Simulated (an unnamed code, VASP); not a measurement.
# CsI: VASP beside the unnamed code

```xyz
2
Lattice="0.0000 4.3710 4.3710 4.3710 0.0000 4.3710 4.3710 4.3710 0.0000" Properties=species:S:1:pos:R:3 pbc="T T T"
Cs    0.0000    0.0000    0.0000
I     2.1855    2.1855    2.1855
```

Alike in both runs: task single point; functional PBE; dispersion D4; k mesh 4 × 4 × 4; no spin polarisation.

```csv
,VASP,unnamed code
version,VASP 6.6.1,unnamed code
potentials or method,"VASP PAW PBE potentials, release 64 (Cs_sv, I)",plane waves
plane-wave cutoff (eV),500,420
occupations,"gaussian, width 0.01 eV",fixed
valence electrons in the cell,16,26
```

```csv
,VASP,unnamed code,unnamed code less VASP
gap on the k mesh at the Fermi level (eV),3.72,3.72,+0.003
pressure (GPa),-0.2,-0.2,-0.01
```

VASP's potentials hold 16 valence electrons a cell and the unnamed code's 26, so a difference there can come from the potentials and not from the codes.

Spin-orbit coupling is off throughout.

How long it took:

- unnamed code: 1.5 s of wall time on 4 threads (processor not recorded), started by `dft run input.yaml --threads 4 --pin off --max-ram 3686MiB --backend cpu --events-out ev --progress --plain --runs-dir out`.

Each run was timed once on a host shared with other jobs, which can slow it. A run may also have computed things that aren't shown. The unnamed code was a development build. These times show the scale of the cost.
